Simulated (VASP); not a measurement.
A run of VASP 6.6.1:

The input INCAR:

```
SYSTEM = Na6N
PREC = Accurate ; ENCUT = 520
EDIFF = 1E-6 ; ISMEAR = 0
SIGMA = 0.1 ; LREAL = .FALSE.
LASPH = .TRUE. ; NELM = 100
ALGO = Fast ; ISIF = 2
LWAVE = .FALSE. ; LCHARG = .FALSE.
GGA = PE ; NBANDS = 32
```

Contents of KPOINTS:

```
regular mesh
0
G
  6 6 6
  0 0 0
```

File POSCAR:

```
Na6N
1.0
    8.0928564750      0.0000000000      0.0000000000
    0.0000000000      8.0928564750      0.0000000000
    0.0000000000      0.0000000000      8.0928564750
Na N
6 1
Direct
    0.0000000000      0.0000000000      0.3042547929
    0.0000000000      0.0000000000      0.6957452071
    0.3042547929      0.0000000000      0.0000000000
    0.6957452071      0.0000000000      0.0000000000
    0.0000000000      0.3042547929      0.0000000000
    0.0000000000      0.6957452071      0.0000000000
    0.5000000000      0.5000000000      0.5000000000
```

Potentials or basis: VASP PAW PBE potentials, release 64 (Na_pv, N).

The run is started by

```console
$ cat potpaw_PBE.64/Na_pv/POTCAR potpaw_PBE.64/N/POTCAR > POTCAR
$ mpirun -np 1 vasp_std > vasp.out
```

Hardware: 1 thread of Intel(R) Xeon(R) 6975P-C (Granite Rapids), on a shared host.

Problem. How long does it take, and how much memory?

Solution. Run time: 19 min on 1 thread of Intel(R) Xeon(R) 6975P-C (Granite Rapids), on a shared host, peak memory 0.63 GiB. Counts: scf iterations 76, k points 20.
